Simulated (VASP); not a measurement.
AlIn2As3, 6 atoms in the cell. The structure is trigonal, space group P3m1 (No. 156). The conventional cell has a = 4.216 Å, b = 4.216 Å, c = 10.337 Å, α = 90.00°, β = 90.00°, γ = 120.00°. Within 3.2 Å of Al (site symmetry 3m) lie 4 As at 2.45 to 2.54 Å. In (site symmetry 3m) has 4 As at 2.61 to 2.65 Å within 3.4 Å. Within 3.4 Å of In (site symmetry 3m) lie 4 As at 2.61 to 2.63 Å. Within 3.4 Å of As (site symmetry 3m) lie 3 Al at 2.54 Å and 1 In at 2.65 Å. As (site symmetry 3m) has 4 In at 2.61 to 2.63 Å within 3.4 Å. As (site symmetry 3m) has 1 Al at 2.45 Å and 3 In at 2.61 Å within 3.2 Å. 

| Quantity | Value |
| --- | --- |
| Program | VASP 6.6.1 |
| Task | single point |
| Functional | PBE |
| Potentials or basis | VASP PAW PBE potentials, release 64 (Al, In_d, As) |
| Cutoff | 500 eV |
| k mesh | 6 × 6 × 2 |
| Occupations | gaussian, width 0.01 eV |
| Spin | no spin polarisation |
| Dipole correction | no |
| Further INCAR settings | ALGO = Normal; EDIFF = 1e-06; NBANDS = 31 |

Potentials or basis: VASP PAW PBE potentials, release 64 (Al, In_d, As).

The run is started by

```sh
$ cat potpaw_PBE.64/Al/POTCAR potpaw_PBE.64/In_d/POTCAR potpaw_PBE.64/As/POTCAR > POTCAR
$ mpirun -np 1 vasp_std > vasp.out
```

Hardware: 1 thread of Intel Xeon 8481C, on a shared host.

Estimate the wall time of this run.

It took 79 s on 1 thread of Intel Xeon 8481C, on a shared host, peak memory 0.29 GiB. Counts: scf iterations 14, k points 14.
